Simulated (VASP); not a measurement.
Write the native input for VASP 6.6.1 that does the following.

```
Task                   : single point
Functional             : PBE
Potentials or basis    : VASP PAW PBE potentials, release 64 (Cl)
Cutoff                 : 500 eV
k mesh                 : 20 × 20 × 20
Occupations            : fermi-dirac, width 0.1 eV
Spin                   : no spin polarisation
Dipole correction      : no
Further INCAR settings : ALGO = Normal; EDIFF = 1e-06; NBANDS = 10
```

The structure of Cl lies in POSCAR:

```
Cl
1.0
    0.0000000000      1.6413300809      1.6413300809
    1.6413300809      0.0000000000      1.6413300809
    1.6413300809      1.6413300809      0.0000000000
Cl
1
Direct
    0.0000000000      0.0000000000      0.0000000000
```

These files were run (other wordings do the same):

INCAR

```
SYSTEM = Cl
ALGO = Normal
EDIFF = 1E-6
ENCUT = 500
GGA = PE
GGA_COMPAT = .False.
ISIF = 2
ISMEAR = -1
LASPH = .True.
LCHARG = .False.
LREAL = .False.
LWAVE = .False.
NBANDS = 10
NELM = 120
PREC = Accurate
SIGMA = 0.1
```

KPOINTS

```
k-points
0
Gamma
  20 20 20
  0 0 0
```

Potentials or basis: VASP PAW PBE potentials, release 64 (Cl).

Launch:

```console
$ cat potpaw_PBE.64/Cl/POTCAR > POTCAR
$ mpirun -np 1 vasp_std > vasp.out
```

Results of the run:

The pressure is 207.9 GPa. The band gap on the k mesh is zero (an odd number of electrons rules out a gap without spin polarisation).

Caveat: the cell stands under pressure; an odd number of electrons without spin polarisation forces a metal; a magnetic or distorted state may lie lower.

Wall time 16 s on 1 thread of Intel(R) Xeon(R) Processor (Emerald Rapids), with other jobs on the host, peak memory 0.13 GiB.
